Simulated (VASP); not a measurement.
Write the native input for VASP 6.6.1 that does the following.

```
Task                   : single point
Functional             : r2SCAN
Potentials or basis    : VASP PAW PBE potentials, release 64 (Cd, Te)
Cutoff                 : 520 eV
k mesh                 : 6 × 6 × 6
Occupations            : gaussian, width 0.01 eV
Spin                   : no spin polarisation
Dipole correction      : no
Further INCAR settings : ALGO = Normal; EDIFF = 1e-06; NBANDS = 16
```

The system is CdTe.

```
Cd Te
1.0
    -0.02187    3.25809    3.25809
     3.25809   -0.02187    3.25809
     3.25809    3.25809   -0.02187
Cd Te
1 1
Direct
  0.99931 0.99931 0.99931
  0.25069 0.25069 0.25069
```

This cell differs from its parent crystal: strain along [111] -1.0%.

The input as run:

POSCAR

```
CdTe
1.0
   -0.0218663674      3.2580887484      3.2580887484
    3.2580887484     -0.0218663674      3.2580887484
    3.2580887484      3.2580887484     -0.0218663674
Cd Te
1 1
Direct
   -0.0006879033     -0.0006879033     -0.0006879033
    0.2506879033      0.2506879033      0.2506879033
```

INCAR.step1

```
PREC = Accurate
ENCUT = 520
ISMEAR = 0
SIGMA = 0.01
LREAL = F
LASPH = T
NELM = 80
NBANDS = 16
GGA = PE
ALGO = Normal
EDIFF = 1E-4
LWAVE = T
LCHARG = F
```

INCAR.step2

```
PREC = Accurate
ENCUT = 520
EDIFF = 1E-6
ISMEAR = 0
SIGMA = 0.01
LREAL = F
LASPH = T
NELM = 80
ALGO = Normal
ISIF = 2
LWAVE = F
LCHARG = F
METAGGA = R2SCAN
LMIXTAU = T
NBANDS = 16
ISTART = 1
```

KPOINTS

```
regular mesh
0
Gamma
  6 6 6
```

Potentials or basis: VASP PAW PBE potentials, release 64 (Cd, Te).

Run with:

```bash
$ cat potpaw_PBE.64/Cd/POTCAR potpaw_PBE.64/Te/POTCAR > POTCAR
$ cp INCAR.step1 INCAR
$ mpirun -np 1 vasp_std > vasp.out
$ cp INCAR.step2 INCAR
$ mpirun -np 1 vasp_std > vasp.out
```

It gave:

| Quantity | Value |
| --- | --- |
| Pressure | 0.5 GPa |
| Band gap on the k mesh | 1.15 eV |

Caveat: the cell differs from its parent crystal (strain along [111] -1.0%); the PAW data sets were made with another functional, which shifts forces and pressure a little; spin-orbit coupling is left out, which moves the levels of the heavy elements.

It took 2.1 min on 1 thread of Intel(R) Xeon(R) Platinum 8259CL CPU @ 2.50GHz (Skylake/Cascade Lake), on a shared host, peak memory 0.23 GiB.
